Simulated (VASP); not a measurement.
# Sn in VASP: notebook, part 2 of 2

VASP 6.6.1. Earlier steps stand in the parts before.

## 4. Single point, PBEsol

This run uses another cell than the first one, of 26.40 Å³/atom.

The input, INCAR:

```
PREC = Accurate
ENCUT = 520
EDIFF = 1E-6
ISMEAR = 0
SIGMA = 0.1
LREAL = F
LASPH = T
NELM = 100
ALGO = Fast
ISIF = 2
LWAVE = F
LCHARG = T
GGA = PS
LELF = T
LVHAR = T
NBANDS = 13
```

The input, KPOINTS:

```
regular mesh
0
Gamma
  16 16 16
```

The input, POSCAR:

```
Sn
1.0
   -1.7519687893      1.7521611248      2.1503530699
    1.7519687893     -1.7521611248      2.1503530699
    1.7519687893      1.7521611248     -2.1503530699
Sn
1
Direct
    0.0000000000      0.0000000000      0.0000000000
```

Potentials or basis: VASP PAW PBE potentials, release 64 (Sn_d).

Started as:

```sh
$ cat potpaw_PBE.64/Sn_d/POTCAR > POTCAR
$ mpirun -np 1 vasp_std > vasp.out
```

OUTCAR:

```text
PREC = Accurate
   ENCUT = 520
   EDIFF = 1E-6
   ISMEAR = 0
   LREAL = F
   LASPH = T
   NELM = 100
   ISIF = 2
   GGA = PS

 ion  position               nearest neighbor table
   1  0.000  0.000  0.000-

  LATTYP: Found a body centered orthorhombic cell.
 ALAT       =     3.5039375786
 B/A-ratio  =     1.0001097825
 C/A-ratio  =     1.2273923389

  Lattice vectors:

 A1 = (  -1.7519687893,   1.7521611248,   2.1503530699)
[... 564 lines left out ...]
     12      21.0785      0.00000
     13      21.6210      0.00000

 [... further k-points ...]

------------------------ aborting loop because EDIFF is reached ----------------------------------------

  FORCE on cell =-STRESS in cart. coord.  units (eV):
  Direction    XX          YY          ZZ          XY          YZ          ZX
  --------------------------------------------------------------------------------------
  -------------------------------------------------------------------------------------
  Total       -0.0026897     -0.0036193     -0.0043381      0.0000000      0.0000000      0.0000000
  in kB       -0.1632094     -0.2196150     -0.2632324      0.0000000      0.0000000      0.0000000
  external PRESSURE =      -0.2153523 kB  Pullay stress =       0.0000000 kB

 VOLUME and BASIS-vectors are now :
 -----------------------------------------------------------------------------
  energy-cutoff  :      520.00
  volume of cell :       26.40
      direct lattice vectors                 reciprocal lattice vectors
    -1.751968789  1.752161125  2.150353070     0.000000000  0.285361884  0.232519955
     1.751968789 -1.752161125  2.150353070     0.285393212  0.000000000  0.232519955
     1.751968789  1.752161125 -2.150353070     0.285393212  0.285361884  0.000000000

 POSITION                                       TOTAL-FORCE (eV/Angst)
 -----------------------------------------------------------------------------------
      0.00000      0.00000      0.00000         0.000000     -0.000000      0.000000
 -----------------------------------------------------------------------------------
    total drift:                               -0.000000      0.000000      0.000000

  FREE ENERGIE OF THE ION-ELECTRON SYSTEM (eV)
  ---------------------------------------------------
  free  energy   TOTEN  =        -4.2386355356 eV

  energy  without entropy=       -4.2362172155  energy(sigma->0) =       -4.23742638
```

OSZICAR:

```text
N       E                     dE             d eps       ncg     rms          rms(c)
DAV:   1     0.807214762423E+02    0.80721E+02   -0.71741E+03 16692   0.163E+03
DAV:   2     0.135667069260E+01   -0.79365E+02   -0.76766E+02 17111   0.341E+02
DAV:   3    -0.414567628864E+01   -0.55023E+01   -0.54769E+01 19241   0.728E+01
DAV:   4    -0.425624969964E+01   -0.11057E+00   -0.11055E+00 19364   0.110E+01
DAV:   5    -0.425997134695E+01   -0.37216E-02   -0.37216E-02 21145   0.197E+00    0.141E+00
RMM:   6    -0.424379136842E+01    0.16180E-01   -0.14394E-02 20467   0.160E+00    0.791E-01
RMM:   7    -0.423884101812E+01    0.49504E-02   -0.10010E-02 20385   0.119E+00    0.119E-01
RMM:   8    -0.423860109546E+01    0.23992E-03   -0.91850E-04 22826   0.426E-01    0.297E-02
RMM:   9    -0.423863249063E+01   -0.31395E-04   -0.33323E-04 25359   0.167E-01    0.266E-02
RMM:  10    -0.423863442688E+01   -0.19363E-05   -0.46181E-05 21675   0.992E-02    0.112E-02
RMM:  11    -0.423863517960E+01   -0.75272E-06   -0.23490E-05 24949   0.512E-02    0.492E-03
RMM:  12    -0.423863553562E+01   -0.35602E-06   -0.44627E-06 17086   0.211E-02
   1 F= -.42386355E+01 E0= -.42374264E+01  d E =-.241832E-02
```

stdout:

```text
POSCAR found type information on POSCAR Sn
 POSCAR found :  1 types and       1 ions
 scaLAPACK will be used
 -----------------------------------------------------------------------------
|                                                                             |
|                                                                             |
|     You enforced a specific xc type in the INCAR file but a different       |
|     I HOPE YOU KNOW WHAT YOU ARE DOING!                                     |
|                                                                             |
 -----------------------------------------------------------------------------

 LDA part: xc-table for (Slater+PW92), standard interpolation
 POSCAR, INCAR and KPOINTS ok, starting setup
 FFT: planning ... GRIDC
 FFT: planning ... GRID_SOFT
 FFT: planning ... GRID
 WAVECAR not read
 entering main loop
WARNING in EDDRMM: call to ZHEGV failed, returncode =   6  3     10
WARNING in EDDRMM: call to ZHEGV failed, returncode =   6  3     10
WARNING in EDDRMM: call to ZHEGV failed, returncode =   8  4     12
WARNING in EDDRMM: call to ZHEGV failed, returncode =   6  3     11
```

Run time: 1.7 min. Hardware: 1 thread of Intel Xeon Platinum 8259CL at 2.50GHz (Skylake/Cascade Lake), shared host; peak memory 0.3 GiB.

What came out:

* Free energy: -4.2386 eV
* Pressure: 0.0 GPa
* Band gap on the k mesh: zero (bands 7 and 8 overlap by 10.15 eV)

Caveat: the PAW data sets were made with another functional, which shifts forces and pressure a little; spin-orbit coupling is left out, which moves the levels of the heavy elements.

## 5. The runs side by side

| cell | gap on the mesh (eV) | pressure (GPa) |
| --- | --- | --- |
| a = 3.206 Å, angles 114.7, 114.7, 99.5°, 1 atom | none | 3.8 |
| a = 3.243 Å, angles 115.0, 115.0, 99.0°, 1 atom | none | 1.7 |
| a = 3.281 Å, angles 115.4, 115.4, 98.1°, 1 atom | none | 0.0 |

Alike in all rows: task single point; level PBEsol; potentials or basis VASP PAW PBE potentials, release 64 (Sn_d); no spin polarisation; k mesh 16 × 16 × 16; cutoff (eV) 520; smearing gaussian 0.1 eV.

Caveats: the PAW data sets were made with another functional, which shifts forces and pressure a little; spin-orbit coupling is left out, which moves the levels of the heavy elements; the cell stands under pressure (at least some runs).

Absolute energies hang on the potentials; compare differences alone.
